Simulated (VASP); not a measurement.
# Cu (Fm-3m) in VASP: a series of runs

The runs below take Cu through single point, relaxation of cell and atoms, with PBE.

Program: VASP 6.6.1. These are calculated values, not measurements. Logs are shortened: lines on timing, memory, paths and dates and some standing lists are left out, and cuts for length are marked.

## 1. The cell of the first run

Symmetry: Fm-3m, No. 225, cubic system. Conventional cell: a = 3.630 Å, b = 3.630 Å, c = 3.630 Å, α = 90.00°, β = 90.00°, γ = 90.00°. Cu (site symmetry m-3m) has 12 Cu at 2.57 Å within 3.4 Å.

## 2. Single point, PBE

Input file INCAR:

```
  PREC = Accurate
  ENCUT = 600
  EDIFF = 1E-6
  ISMEAR = 0
  SIGMA = 0.1
  LREAL = False
  LASPH = True
  NELM = 120
  ALGO = Normal
  ISIF = 2
  LWAVE = False
  LCHARG = False
  GGA = PE
  NBANDS = 12
  GGA_COMPAT = False
```

Input file KPOINTS:

```
regular mesh
0
Gamma
  20 20 20
```

Input file POSCAR:

```
Cu
1.0
    0.0000000000      1.8149002424      1.8149002424
    1.8149002424      0.0000000000      1.8149002424
    1.8149002424      1.8149002424      0.0000000000
Cu
1
Direct
    0.0000000000      0.0000000000      0.0000000000
```

Potentials or basis: VASP PAW PBE potentials, release 64 (Cu).

Launch:

```
> cat potpaw_PBE.64/Cu/POTCAR > POTCAR
> mpirun -np 1 vasp_std > vasp.out
```

OUTCAR:

```text
PREC = Accurate
   ENCUT = 600
   EDIFF = 1E-6
   ISMEAR = 0
   LREAL = False
   LASPH = True
   NELM = 120
   ISIF = 2
   GGA = PE

 ion  position               nearest neighbor table
   1  0.000  0.000  0.000-

  LATTYP: Found a face centered cubic cell.
 ALAT       =     3.6298004848

  Lattice vectors:

 A1 = (   0.0000000000,   1.8149002424,   1.8149002424)
 A2 = (   1.8149002424,   0.0000000000,   1.8149002424)
 A3 = (   1.8149002424,   1.8149002424,   0.0000000000)

Analysis of symmetry for initial positions (statically):
=====================================================================
 Subroutine PRICEL returns:
 Original cell was already a primitive cell.

 Routine SETGRP: Setting up the symmetry group for a
 face centered cubic supercell.

 Subroutine GETGRP returns: Found 48 space group operations
 (whereof 48 operations were pure point group operations)
 out of a pool of 48 trial point group operations.

The static configuration has the point symmetry O_h .

Analysis of symmetry for dynamics (positions and initial velocities):
=====================================================================
 Subroutine PRICEL returns:
 Original cell was already a primitive cell.

 Routine SETGRP: Setting up the symmetry group for a
 face centered cubic supercell.

 Subroutine GETGRP returns: Found 48 space group operations
 (whereof 48 operations were pure point group operations)
 out of a pool of 48 trial point group operations.

The dynamic configuration has the point symmetry O_h .

 Subroutine INISYM returns: Found 48 space group operations
 (whereof 48 operations are pure point group operations),
 and found     1 'primitive' translations

----------------------------------------------------------------------------------------

                                     Primitive cell

  volume of cell :      11.9561

  direct lattice vectors                    reciprocal lattice vectors
     0.000000000  1.814900242  1.814900242    -0.275497236  0.275497236  0.275497236
     1.814900242  0.000000000  1.814900242     0.275497236 -0.275497236  0.275497236
     1.814900242  1.814900242  0.000000000     0.275497236  0.275497236 -0.275497236

  length of vectors
     2.566656537  2.566656537  2.566656537     0.477175210  0.477175210  0.477175210

  position of ions in fractional coordinates (direct lattice)
     0.000000000  0.000000000  0.000000000

  ion indices of the primitive-cell ions
[... 81 lines left out ...]
   ISYM   =      2    0-nonsym 1-usesym 2-fastsym
   POTIM  = 0.5000    time-step for ionic-motion
   TEBEG  =    0.0;   TEEND  =   0.0 temperature during run
   PSTRESS=    0.0 pullay stress
   NELECT =      11.0000    total number of electrons
   NUPDOWN=      -1.0000    fix difference up-down
   EMIN   =  10.00;   EMAX   =-10.00  energy-range for DOS
   EFERMI =   0.00;   METHOD = LEGACY
   ISMEAR =     0;   SIGMA  =   0.10  broadening in eV -4-tet -1-fermi 0-gaus
   EFERMI_NEDOS =   21; number of points for ismear=-14 and -15
   IALGO  =     38    algorithm
   IMIX   =      4    mixing-type and parameters
     AMIX     =   0.40;   BMIX     =  1.00
     AMIX_MAG =   1.60;   BMIX_MAG =  1.00
  volume/ion in A,a.u.               =      11.96        80.68
  Fermi-wavevector in a.u.,A,eV,Ry     =   1.592244  3.008905 34.494050  2.535241
  Thomas-Fermi vector in A             =   2.690659
   LORBIT       =      0    0 simple, 1 ext, 2 COOP (PROOUT), +10 PAW based schemes
   GGA     = PE    functional components
   LHFCALC =     F    Hartree Fock is set to
   AEXX    =    0.0000 exact exchange contribution
   IVDW    =     0    specifies the selected vdW correction
   LEPSILON=     F    determine dielectric tensor
   LRPA    =     F    only Hartree local field effects (RPA)
 non-spin polarized calculation
 Gauss-broadening in eV      SIGMA  =   0.10
  energy-cutoff  :      600.00
  volume of cell :       11.96
 maximum number of plane-waves:       415
 NGX is ok and might be reduce to    24

 number of electron      10.9999998 magnetization

 Free energy of the ion-electron system (eV)
  ---------------------------------------------------
  ext. energy  EPLUGINS =         0.00000000
  ---------------------------------------------------
  free energy    TOTEN  =        -3.72943789 eV

  energy without entropy =       -3.72810436  energy(sigma->0) =       -3.72877112

 E-fermi :   7.4080     XC(G=0): -12.6547

 val. band max:        7.3891913367   @ k =   0.5000   0.2500   0.1000
 cond. band min:       7.4549343999   @ k =   0.5000   0.3500   0.1500
 fundamental gap:      0.0657430632
 Fermi energy:         7.4080272146

 k-point     1 :       0.0000    0.0000    0.0000
  band No.  band energies     occupation
      1      -1.8237      2.00000
      2       4.4463      2.00000
      3       4.4463      2.00000
      4       4.4463      2.00000
      5       5.2529      2.00000
      6       5.2529      2.00000
      7      29.9301      0.00000
      8      32.4798      0.00000
      9      32.4798      0.00000
     10      32.4798      0.00000
     11      34.9626      0.00000
     12      34.9626      0.00000
[... 331 lines left out ...]
 k-point    24 :      -0.3500    0.0500    0.0000
  band No.  band energies     occupation
      1       1.9652      2.00000
      2       4.4724      2.00000
      3       4.5114      2.00000
      4       4.6474      2.00000
      5       5.5628      2.00000
      6       5.8414      2.00000
      7      14.6437      0.00000
      8      27.0871      0.00000
      9      29.4840      0.00000
     10      30.3937      0.00000
     11      32.7250      0.00000
     12      34.4460      0.00000

 [... further k-points ...]

------------------------ aborting loop because EDIFF is reached ----------------------------------------

  FORCE on cell =-STRESS in cart. coord.  units (eV):
  Direction    XX          YY          ZZ          XY          YZ          ZX
  --------------------------------------------------------------------------------------
  -------------------------------------------------------------------------------------
  Total        0.0473444      0.0473444      0.0473444     -0.0000000     -0.0000000      0.0000000
  in kB        6.3444086      6.3444086      6.3444086     -0.0000000     -0.0000000      0.0000000
  external PRESSURE =       6.3444086 kB  Pullay stress =       0.0000000 kB

 VOLUME and BASIS-vectors are now :
 -----------------------------------------------------------------------------
  energy-cutoff  :      600.00
  volume of cell :       11.96
      direct lattice vectors                 reciprocal lattice vectors
     0.000000000  1.814900242  1.814900242    -0.275497236  0.275497236  0.275497236
     1.814900242  0.000000000  1.814900242     0.275497236 -0.275497236  0.275497236
     1.814900242  1.814900242  0.000000000     0.275497236  0.275497236 -0.275497236

 POSITION                                       TOTAL-FORCE (eV/Angst)
 -----------------------------------------------------------------------------------
      0.00000      0.00000      0.00000         0.000000      0.000000      0.000000
 -----------------------------------------------------------------------------------
    total drift:                               -0.000000      0.000000      0.000000

  FREE ENERGIE OF THE ION-ELECTRON SYSTEM (eV)
  ---------------------------------------------------
  free  energy   TOTEN  =        -3.7294378884 eV

  energy  without entropy=       -3.7281043593  energy(sigma->0) =       -3.72877112
```

OSZICAR:

```text
N       E                     dE             d eps       ncg     rms          rms(c)
DAV:   1     0.455831596785E+02    0.45583E+02   -0.58901E+03  6756   0.170E+03
DAV:   2    -0.305062071446E+01   -0.48634E+02   -0.44870E+02  6320   0.216E+02
DAV:   3    -0.461650999107E+01   -0.15659E+01   -0.15557E+01  7220   0.433E+01
DAV:   4    -0.462658969322E+01   -0.10080E-01   -0.10078E-01  7032   0.308E+00
DAV:   5    -0.462668110286E+01   -0.91410E-04   -0.91409E-04  7268   0.298E-01    0.765E+00
DAV:   6    -0.411792887661E+01    0.50875E+00   -0.14637E+01  7332   0.732E+01    0.398E+00
DAV:   7    -0.374158943467E+01    0.37634E+00   -0.23332E+00  7324   0.292E+01    0.569E-01
DAV:   8    -0.373106731180E+01    0.10522E-01   -0.46183E-03  7164   0.106E+00    0.305E-01
DAV:   9    -0.372943875256E+01    0.16286E-02   -0.10211E-02  7648   0.178E+00    0.312E-02
DAV:  10    -0.372943873476E+01    0.17802E-07   -0.48502E-05  9224   0.119E-01    0.704E-03
DAV:  11    -0.372943788836E+01    0.84640E-06   -0.39819E-07  5184   0.103E-02
   1 F= -.37294379E+01 E0= -.37287711E+01  d E =-.133353E-02
```

It took 64 s on 1 thread of Intel Xeon 8259CL, shared host; peak memory 0.17 GiB.

Results:

```yaml
Free_energy: -3.7294 eV
Pressure: 0.6 GPa
Band_gap_on_the_k_mesh: zero (an odd number of electrons rules out a gap without spin polarisation)
```

Levels at points of the mesh, in eV from the Fermi level:
```tsv
k point	band 2	band 3	band 4	band 5	band 6	band 7	band 8	band 9	band 10	band 11
(0.00, 0.00, 0.00)	-2.96	-2.96	-2.96	-2.16	-2.16	22.52	25.07	25.07	25.07	27.55
(0.50, 0.00, 0.00)	-2.99	-2.99	-1.60	-1.60	-0.94	3.72	21.02	21.91	21.91	24.93
(0.50, 0.50, 0.00)	-4.33	-1.62	-1.46	-1.46	1.53	7.06	13.01	13.01	17.48	20.08
```

## 3. Relaxation of cell and atoms, PBE

This run uses another cell than the first one, of 11.49 Å³/atom.

Input file INCAR:

```
PREC     = Accurate       # precision mode
ENCUT    = 600            # plane-wave cutoff, eV
EDIFF    = 1E-7           # SCF threshold, eV
ISMEAR   = 0              # smearing method
SIGMA    = 0.1            # smearing width, eV
LREAL    = F              # projectors in reciprocal space
LASPH    = T              # aspherical terms in the spheres
NELM     = 120            # most SCF steps
ALGO     = Normal         # electronic algorithm
ISIF     = 3              # what is computed and relaxed
LWAVE    = F              # write WAVECAR
LCHARG   = F              # write CHGCAR
GGA      = PE             # functional
IBRION   = 2              # ionic algorithm
NSW      = 100            # ionic steps
EDIFFG   = -0.002         # ionic threshold
GGA_COMPAT= F            
NELMIN   = 4
```

KPOINTS is that of step 2.

Input file POSCAR:

```
Cu
1.0
    0.0000000000      1.7909550000      1.7909550000
    1.7909550000      0.0000000000      1.7909550000
    1.7909550000      1.7909550000      0.0000000000
Cu
1
Direct
    0.0000000000      0.0000000000      0.0000000000
```

Potentials or basis: VASP PAW PBE potentials, release 64 (Cu).

Launch:

```
> cat potpaw_PBE.64/Cu/POTCAR > POTCAR
> mpirun -np 1 vasp_std > vasp.out
```

It took 1.8 min on 1 thread of Intel Xeon 8259CL, shared host; peak memory 0.16 GiB.

It converged, with:

* Free energy: -3.7294 eV
* Relaxed volume: 12.01 Å³/atom
* Relaxed cell: a = 2.570 Å, b = 2.570 Å, c = 2.570 Å, α = 60.00°, β = 60.00°, γ = 60.00°
* Space group after relaxing (to 0.1 Å): Fm-3m (No. 225)
* Energy gained by relaxing: 10.5 meV/atom
* Ionic steps: 3
* Pressure after relaxing: 0.0 GPa
* Band gap on the k mesh: zero (an odd number of electrons rules out a gap without spin polarisation)

The path:
| step | energy change (eV) | largest force (eV/Å) | pressure (GPa) | volume (Å³) |
| --- | --- | --- | --- | --- |
| 1 | 0.0000 | 0.0000 | 6.79 | 11.49 |
| 2 | -0.0072 | 0.0000 | -3.26 | 12.32 |
| 3 | -0.0105 | 0.0000 | 0.02 | 12.01 |

Final structure:
```cif
data_structure
_symmetry_space_group_name_H-M 'P 1'
_symmetry_Int_Tables_number 1
_cell_length_a 2.5703
_cell_length_b 2.5703
_cell_length_c 2.5703
_cell_angle_alpha 60.000
_cell_angle_beta 60.000
_cell_angle_gamma 60.000
_cell_volume 12.01
loop_
_atom_site_label
_atom_site_type_symbol
_atom_site_fract_x
_atom_site_fract_y
_atom_site_fract_z
_atom_site_occupancy
Cu1 Cu 0.00000 0.00000 0.00000 1
```

Levels at points of the mesh, in eV from the Fermi level:
```csv
k point,band 4,band 5,band 6,band 7,band 8,band 9
"(0.00, 0.00, 0.00)",-2.95,-2.15,-2.15,22.49,25.00,25.00
"(0.50, 0.00, 0.00)",-1.59,-1.59,-0.93,3.70,20.99,21.84
"(0.50, 0.50, 0.00)",-1.45,-1.45,1.54,7.03,12.98,12.98
```

PBE usually gives volumes a little too large and moduli too small. Zero-point motion and thermal expansion aren't in these numbers.

The gap in the log of VASP goes by the Fermi energy; the results here count the filled bands.